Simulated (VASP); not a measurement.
Write the native input for VASP 6.6.1 that does the following.

```
Task                   : single point
Functional             : PBE
Potentials or basis    : VASP PAW PBE potentials, release 64 (Hg_sv_GW, H)
Cutoff                 : 550 eV
k mesh                 : 8 × 4 × 8
Occupations            : gaussian, width 0.02 eV
Spin                   : no spin polarisation
Dipole correction      : no
Further INCAR settings : ALGO = Normal; EDIFF = 1e-06; NBANDS = 29
```

The structure of HgH lies in POSCAR:

```
HgH
1.0
    3.7036326428      0.1041355335      0.0567786335
    0.1635958509      8.3375534446     -0.0986697705
   -1.7950286290     -0.1065927907      3.2424972837
Hg H
2 2
Direct
    0.8784837391      0.2492840861      0.8690787693
    0.3737969652      0.7502674721      0.3768504424
    0.1970980154     -0.0957369040      0.5549904404
    0.5503538855      0.5961853458      0.1988129531
```

The input as run:

INCAR

```
  PREC = Accurate
  ENCUT = 550
  EDIFF = 1E-6
  ISMEAR = 0
  SIGMA = 0.02
  LREAL = F
  LASPH = T
  NELM = 120
  ALGO = Normal
  ISIF = 2
  LWAVE = F
  LCHARG = T
  GGA = PE
  LELF = T
  LVHAR = T
  NBANDS = 29
  GGA_COMPAT = F
```

KPOINTS

```
regular mesh
0
Gamma
  8 4 8
```

Potentials or basis: VASP PAW PBE potentials, release 64 (Hg_sv_GW, H).

The run is started by

```sh
$ cat potpaw_PBE.64/Hg_sv_GW/POTCAR potpaw_PBE.64/H/POTCAR > POTCAR
$ mpirun -np 1 vasp_std > vasp.out
```

Results of the run:

```
Pressure               : -0.1 GPa
Largest force          : 0.010 eV/Å
Band gap on the k mesh : 1.66 eV (least direct gap 2.11 eV)
```

Caveat: spin-orbit coupling is left out, which moves the levels of the heavy elements.

Run time: 3.3 min on 1 thread of AMD EPYC 9R45 96-Core Processor (Zen 5), with other jobs on the host, peak memory 0.49 GiB.
